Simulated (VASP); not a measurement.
# Dy2Ti (Fm-3m) in VASP: single point with PBE

Aim: the single point of Dy2Ti with PBE.

All numbers are computed with VASP 6.6.1; they aren't measurements. Logs are shortened: lines on timing, memory, paths and dates and some standing lists are left out, and cuts for length are marked.

### 1 The cell of the first run

The structure is cubic, space group Fm-3m (No. 225). Conventional cell: a = 7.131 Å, b = 7.131 Å, c = 7.131 Å, α = 90.00°, β = 90.00°, γ = 90.00°. Dy (site symmetry -43m) has 4 Ti at 3.09 Å and 6 Dy at 3.57 Å within 4.1 Å. Within 4.1 Å of Ti (site symmetry m-3m) lie 8 Dy at 3.09 Å.

The cell was generated, and may not be a known phase.

### 2 Single point, PBE

INCAR reads:

```
PREC = Accurate
ENCUT = 600
EDIFF = 1E-6
ISMEAR = 0
SIGMA = 0.2
LREAL = False
LASPH = True
NELM = 200
ALGO = Normal
ISIF = 2
LWAVE = False
LCHARG = True
GGA = PE
LELF = True
LVHAR = True
NBANDS = 33
GGA_COMPAT = False
LMAXMIX = 6
```

KPOINTS reads:

```
regular mesh
0
Gamma
  5 5 5
```

POSCAR reads:

```
Dy2Ti
1.0
    0.0000000000      3.5654065029      3.5654065029
    3.5654065029      0.0000000000      3.5654065029
    3.5654065029      3.5654065029      0.0000000000
Dy Ti
2 1
Direct
    0.7500000000      0.7500000000      0.7500000000
    0.2500000000      0.2500000000      0.2500000000
    0.5000000000      0.5000000000      0.5000000000
```

Potentials or basis: VASP PAW PBE potentials, release 64 (Dy, Ti_sv).

Started as:

```
$ cat potpaw_PBE.64/Dy/POTCAR potpaw_PBE.64/Ti_sv/POTCAR > POTCAR
$ mpirun -np 1 vasp_std > vasp.out
```

OUTCAR:

```text
PREC = Accurate
   ENCUT = 600
   EDIFF = 1E-6
   ISMEAR = 0
   LREAL = False
   LASPH = True
   NELM = 200
   ISIF = 2
   GGA = PE

 ion  position               nearest neighbor table
   1  0.750  0.750  0.750-   3 3.09   3 3.09   3 3.09   3 3.09
   2  0.250  0.250  0.250-   3 3.09   3 3.09   3 3.09   3 3.09
   3  0.500  0.500  0.500-   2 3.09   2 3.09   2 3.09   1 3.09   2 3.09   1 3.09   1 3.09   1 3.09

  LATTYP: Found a face centered cubic cell.
 ALAT       =     7.1308130058

  Lattice vectors:

 A1 = (   0.0000000000,   3.5654065029,   3.5654065029)
 A2 = (   3.5654065029,   0.0000000000,   3.5654065029)
 A3 = (   3.5654065029,   3.5654065029,   0.0000000000)

Analysis of symmetry for initial positions (statically):
=====================================================================
 Subroutine PRICEL returns:
 Original cell was already a primitive cell.

 Routine SETGRP: Setting up the symmetry group for a
 face centered cubic supercell.

 Subroutine GETGRP returns: Found 48 space group operations
 (whereof 48 operations were pure point group operations)
 out of a pool of 48 trial point group operations.

The static configuration has the point symmetry O_h .

Analysis of symmetry for dynamics (positions and initial velocities):
=====================================================================
 Subroutine PRICEL returns:
 Original cell was already a primitive cell.

 Routine SETGRP: Setting up the symmetry group for a
 face centered cubic supercell.

 Subroutine GETGRP returns: Found 48 space group operations
 (whereof 48 operations were pure point group operations)
 out of a pool of 48 trial point group operations.

The dynamic configuration has the point symmetry O_h .

 Subroutine INISYM returns: Found 48 space group operations
 (whereof 48 operations are pure point group operations),
 and found     1 'primitive' translations

----------------------------------------------------------------------------------------

                                     Primitive cell

  volume of cell :      90.6478

  direct lattice vectors                    reciprocal lattice vectors
     0.000000000  3.565406503  3.565406503    -0.140236464  0.140236464  0.140236464
     3.565406503  0.000000000  3.565406503     0.140236464 -0.140236464  0.140236464
     3.565406503  3.565406503  0.000000000     0.140236464  0.140236464 -0.140236464

  length of vectors
     5.042246232  5.042246232  5.042246232     0.242896680  0.242896680  0.242896680
[... 66 lines left out ...]
   ENCUT  =  600.0 eV  44.10 Ry    6.64 a.u.  10.07 10.07 10.07*2*pi/ulx,y,z
   NELM   =    200;   NELMIN=  2; NELMDL= -5     # of ELM steps
   EDIFF  = 0.1E-05   stopping-criterion for ELM
   LREAL  =      F    real-space projection
   EDIFFG = 0.1E-04   stopping-criterion for IOM
   NSW    =      0    number of steps for IOM
   IBRION =     -1    ionic relax: 0-MD 1-quasi-New 2-CG
   NFREE  =      0    steps in history (QN), initial steepest desc. (CG)
   ISIF   =      2    stress and relaxation
   ISYM   =      2    0-nonsym 1-usesym 2-fastsym
   POTIM  = 0.5000    time-step for ionic-motion
   TEBEG  =    0.0;   TEEND  =   0.0 temperature during run
   PSTRESS=    0.0 pullay stress
   NELECT =      52.0000    total number of electrons
   NUPDOWN=      -1.0000    fix difference up-down
   EMIN   =  10.00;   EMAX   =-10.00  energy-range for DOS
   EFERMI =   0.00;   METHOD = LEGACY
   ISMEAR =     0;   SIGMA  =   0.20  broadening in eV -4-tet -1-fermi 0-gaus
   EFERMI_NEDOS =   21; number of points for ismear=-14 and -15
   IALGO  =     38    algorithm
   IMIX   =      4    mixing-type and parameters
     AMIX     =   0.40;   BMIX     =  1.00
     AMIX_MAG =   1.60;   BMIX_MAG =  1.00
  volume/ion in A,a.u.               =      30.22       203.91
  Fermi-wavevector in a.u.,A,eV,Ry     =   1.360265  2.570528 25.175148  1.850321
  Thomas-Fermi vector in A             =   2.486942
   LORBIT       =      0    0 simple, 1 ext, 2 COOP (PROOUT), +10 PAW based schemes
   GGA     = PE    functional components
   LHFCALC =     F    Hartree Fock is set to
   AEXX    =    0.0000 exact exchange contribution
   IVDW    =     0    specifies the selected vdW correction
   LEPSILON=     F    determine dielectric tensor
   LRPA    =     F    only Hartree local field effects (RPA)
 non-spin polarized calculation
 Gauss-broadening in eV      SIGMA  =   0.20
  energy-cutoff  :      600.00
  volume of cell :       90.65
 maximum number of plane-waves:      3042
   NGX = 21   NGY = 21   NGZ = 21

 number of electron      51.9999989 magnetization

 Free energy of the ion-electron system (eV)
  ---------------------------------------------------
  ext. energy  EPLUGINS =         0.00000000
  ---------------------------------------------------
  free energy    TOTEN  =       -14.44972126 eV

  energy without entropy =      -13.35967271  energy(sigma->0) =      -13.90469698

 E-fermi :   2.7936     XC(G=0):  -9.7796

 val. band max:        2.7931150999   @ k =  -0.4000   0.4000   0.0000
 cond. band min:       2.8072565489   @ k =  -0.4000   0.4000   0.0000
 fundamental gap:      0.0141414491
 Fermi energy:         2.7935938999

 k-point     1 :       0.0000    0.0000    0.0000
  band No.  band energies     occupation
      1     -53.9899      2.00000
      2     -42.1611      2.00000
      3     -42.1007      2.00000
      4     -30.2626      2.00000
      5     -30.2626      2.00000
      6     -30.2626      2.00000
[... 349 lines left out ...]
     32       3.4388      0.00001
     33       3.5699      0.00000

------------------------ aborting loop because EDIFF is reached ----------------------------------------

  FORCE on cell =-STRESS in cart. coord.  units (eV):
  Direction    XX          YY          ZZ          XY          YZ          ZX
  --------------------------------------------------------------------------------------
  -------------------------------------------------------------------------------------
  Total       -0.0021679     -0.0021679     -0.0021679     -0.0000000      0.0000000      0.0000000
  in kB       -0.0383168     -0.0383168     -0.0383168     -0.0000000      0.0000000      0.0000000
  external PRESSURE =      -0.0383168 kB  Pullay stress =       0.0000000 kB

 VOLUME and BASIS-vectors are now :
 -----------------------------------------------------------------------------
  energy-cutoff  :      600.00
  volume of cell :       90.65
      direct lattice vectors                 reciprocal lattice vectors
     0.000000000  3.565406503  3.565406503    -0.140236464  0.140236464  0.140236464
     3.565406503  0.000000000  3.565406503     0.140236464 -0.140236464  0.140236464
     3.565406503  3.565406503  0.000000000     0.140236464  0.140236464 -0.140236464

 POSITION                                       TOTAL-FORCE (eV/Angst)
 -----------------------------------------------------------------------------------
      5.34811      5.34811      5.34811         0.000000      0.000000      0.000000
      1.78270      1.78270      1.78270        -0.000000     -0.000000     -0.000000
      3.56541      3.56541      3.56541         0.000000      0.000000      0.000000
 -----------------------------------------------------------------------------------
    total drift:                               -0.000000     -0.000000      0.000000

  FREE ENERGIE OF THE ION-ELECTRON SYSTEM (eV)
  ---------------------------------------------------
  free  energy   TOTEN  =       -14.4497212579 eV

  energy  without entropy=      -13.3596727076  energy(sigma->0) =      -13.90469698
```

stdout:

```text
POSCAR found type information on POSCAR DyTi
 POSCAR found :  2 types and       3 ions
 scaLAPACK will be used
 LDA part: xc-table for (Slater+PW92), standard interpolation
 POSCAR, INCAR and KPOINTS ok, starting setup
 FFT: planning ... GRIDC
 FFT: planning ... GRID_SOFT
 FFT: planning ... GRID
 WAVECAR not read
 entering main loop
```

It took 4.3 min on 1 thread of Intel Xeon 8481C, shared host; peak memory 0.26 GiB.

What came out:

```
Free energy            : -14.4497 eV
Pressure               : 0.0 GPa
Band gap on the k mesh : zero (bands 26 and 27 overlap by 0.05 eV)
```

Caveat: spin-orbit coupling is left out, which moves the levels of the heavy elements; semilocal functionals describe open f shells poorly, which spoils levels, moments and volumes.
